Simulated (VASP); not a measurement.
Runs of VASP 6.6.1 on Ni. The structure is that of space group Fd-3m (No. 227), or close to it. The cells are those of the table. 

```csv
cell,k mesh,gap on the mesh (eV),pressure (GPa)
"a = 3.490 Å, angles 60.0°, 2 atoms",18 × 18 × 18,none,-0.2
"a = 3.490 Å, angles 60.0°, 2 atoms",12 × 12 × 12,none,-0.2
"a = 3.536 Å, angles 60.0°, 2 atoms",12 × 12 × 12,none,(b)
"a = 3.625 Å, angles 60.0°, 2 atoms",12 × 12 × 12,none,-10.4
"a = 3.443 Å, angles 60.0°, 2 atoms",12 × 12 × 12,none,5.0
"a = 3.345 Å, angles 60.0°, 2 atoms",12 × 12 × 12,none,19.8
"a = 3.490 Å, angles 60.0°, 2 atoms",11 × 11 × 11,none,-0.2
"a = 3.581 Å, angles 60.0°, 2 atoms",12 × 12 × 12,none,(a)
```

Alike in all rows: task single point; level LDA; potentials or basis VASP PAW LDA potentials, release 64 (Ni); no spin polarisation; cutoff (eV) 520; smearing fermi-dirac 0.1 eV.

Question: Estimate the missing entries.

Answer: (a) -7.7; (b) -4.4.

Caveats: the run has no spin polarisation.

A gap of «none» marks levels without a gap at the run's occupations.

Cost: 8 timed runs behind this (LDA single point; inputs of 2 atoms) took 13 to 41 s of wall time each (median 15 s), on one MPI rank of Intel Xeon 6975P-C (Granite Rapids). Launch command: `mpirun -np 1 vasp_std > vasp.out`. The hosts were shared with other jobs, which can slow a run.
